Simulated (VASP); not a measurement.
Ti: single point with PBE+D3(BJ)

The system is Ti.

```
Ti
1.0
     2.88631    0.00000    0.00000
    -1.44315    2.49962    0.00000
     0.00000    0.00000    4.57420
Ti
2
Direct
  0.33333 0.66667 0.25000
  0.66667 0.33333 0.75000
```

```json
{"Program": "VASP 6.6.1", "Task": "single point", "Functional": "PBE", "Dispersion": "D3(BJ)", "Potentials or basis": "VASP PAW PBE potentials, release 64 (Ti_sv)", "Cutoff": "500 eV", "k mesh": "18 × 18 × 10", "Occupations": "gaussian, width 0.1 eV", "Spin": "no spin polarisation"}
```

```
Pressure                   : -0.3 GPa
Band gap on the k mesh     : zero (bands 12 and 13 overlap by 1.13 eV)
Dispersion energy per atom : -0.635 eV
```

Levels at points of the mesh, in eV from the Fermi level:
```
           k point  band 9  band 10  band 11  band 12  band 13  band 14  band 15  band 16
(0.00, 0.00, 0.00)   -6.34    -2.83     0.79     0.79     0.90     0.91     1.33     1.33
(0.50, 0.00, 0.00)   -2.42    -2.32    -1.99    -0.58     0.48     0.66     1.24     3.55
(0.00, 0.00, 0.50)   -4.41    -4.41     0.07     0.07     0.69     0.69     0.69     0.69
(0.50, 0.00, 0.50)   -2.69    -2.69    -0.89    -0.89     1.46     1.46     1.82     1.82
```

Run time: 81 s on 1 thread of Intel(R) Xeon(R) Processor (Emerald Rapids), on a shared host, peak memory 0.24 GiB.
